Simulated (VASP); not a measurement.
Input of a VASP 6.6.1 run:

The input INCAR:

```
PREC = Accurate
ENCUT = 550
EDIFF = 1E-6
ISMEAR = 0
SIGMA = 0.020999999999999998
LREAL = F
LASPH = T
NELM = 300
ALGO = All
ISIF = 2
LWAVE = F
LCHARG = F
GGA = PE
NBANDS = 25
GGA_COMPAT = F
ISEARCH = 1
KPAR = 4
```

KPOINTS

```
regular mesh
0
Gamma
  7 7 9
```

Contents of POSCAR:

```
Ti
1.0
    4.5673748306      0.0000000000      0.0000000000
   -2.2836874153      3.9554626319      0.0000000000
    0.0000000000      0.0000000000      2.8262442700
Ti
3
Direct
    0.6666666667      0.3333333333      0.5000000000
    0.3333333333      0.6666666667      0.5000000000
    0.0000000000      0.0000000000      0.0000000000
```

Potentials or basis: VASP PAW PBE potentials, release 64 (Ti_sv).

Launch:

```sh
$ cat potpaw_PBE.64/Ti_sv/POTCAR > POTCAR
$ mpirun -np 4 vasp_std > vasp.out
```

Q: Estimate the band gap on the k mesh.

A: Zero (bands 18 and 19 overlap by 0.27 eV).

Q: What does it give for the pressure?

A: 0.6 GPa.

Stress tensor (GPa, compression positive):
```
0.65 0.00 0.00
0.00 0.65 0.00
0.00 0.00 0.38
```

The PBE single point behind this (3 atoms in its input) needed 77 s of wall time on 4 MPI ranks of AMD EPYC 7R43 (Zen 3). The host was shared with other jobs, which can slow a run.
